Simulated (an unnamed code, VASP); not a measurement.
# Two plane-wave programs on Ni

Contents of INCAR:

```
PREC = Accurate
ENCUT = 520
EDIFF = 1E-7
ISMEAR = -1
SIGMA = 0.05
LREAL = F
LASPH = T
NELM = 150
ALGO = Normal
ISIF = 2
LWAVE = F
LCHARG = F
ISPIN = 2
MAGMOM = 0.612
LORBIT = 11
LMAXMIX = 4
GGA = RP
NBANDS = 15
```

KPOINTS

```
Automatic mesh
0
Gamma
  18 18 18
```

Contents of POSCAR:

```
Ni
1.0
   -1.4508702149      1.4508702149      1.4508702149
    1.4508702149     -1.4508702149      1.4508702149
    1.4508702149      1.4508702149     -1.4508702149
Ni
1
Direct
    0.0000000000      0.0000000000      0.0000000000
```

Input for the unnamed code:

```yaml
crystal:
  lattice:
    - [-1.4508702149, 1.4508702149, 1.4508702149]
    - [1.4508702149, -1.4508702149, 1.4508702149]
    - [1.4508702149, 1.4508702149, -1.4508702149]
  atoms:
    - { symbol: Ni, position: [0.0, 0.0, 0.0], spin: 0.612 }
hamiltonian:
  xc: rpbe
  pseudopotentials:
    kind: paw
    paw:
      Ni: "pseudopotentials/Ni.paw"
basis:
  ecutwfc: 420
  fft_grid_basis: typed
kpoints:
  mp_grid: { grid: [18, 18, 18], shift: [0, 0, 0] }
magnetization:
  spin_polarized: true
scf:
  occupations: { method: fermi_dirac, width: 0.05 }
  lower_state_search: "off"
output:
  stress: true
```

Alike in both runs: task single point; functional RPBE; k mesh 18 × 18 × 18; occupations fermi-dirac, width 0.05 eV; collinear spin.

|  | VASP | unnamed code |
| --- | --- | --- |
| version | VASP 6.6.1 | unnamed code |
| potentials or method | VASP PAW PBE potentials, release 64 (Ni) | plane waves (420 eV) with PAW, scalar-relativistic |
| plane-wave cutoff (eV) | 520 | 420 |
| valence electrons in the cell | 10 | 18 |

|  | VASP | unnamed code | unnamed code less VASP |
| --- | --- | --- | --- |
| pressure (GPa) | -10.7 | -11.0 | -0.25 |
| net moment per atom (μB) | 0.60 | 0.61 | +0.009 |
| size of the moment on the site where the two differ most (μB) | 0.62 | 0.65 | +0.031 |

VASP's potentials were made for PBE, not for RPBE. Site moments also hang on the region over which each program counts them. The functional is the same, so the differences come from potentials, cutoffs and numerics. VASP's potentials hold 10 valence electrons a cell and the unnamed code's 18, so a difference there can come from the potentials and not from the codes.

Cost of the runs:

|  | unnamed code | VASP |
| --- | --- | --- |
| wall time | 3.5 s | not given |
| run on | 2 threads | 1 core |
| processor | Arm Neoverse V2 | Intel Xeon 8259CL |
| launch command | not recorded | `mpirun -np 1 vasp_std > vasp.out` |

Each run was timed once on a shared host, so it is rough. A time includes anything else that the run computed. The unnamed code was a development build. These times show the scale of the cost.
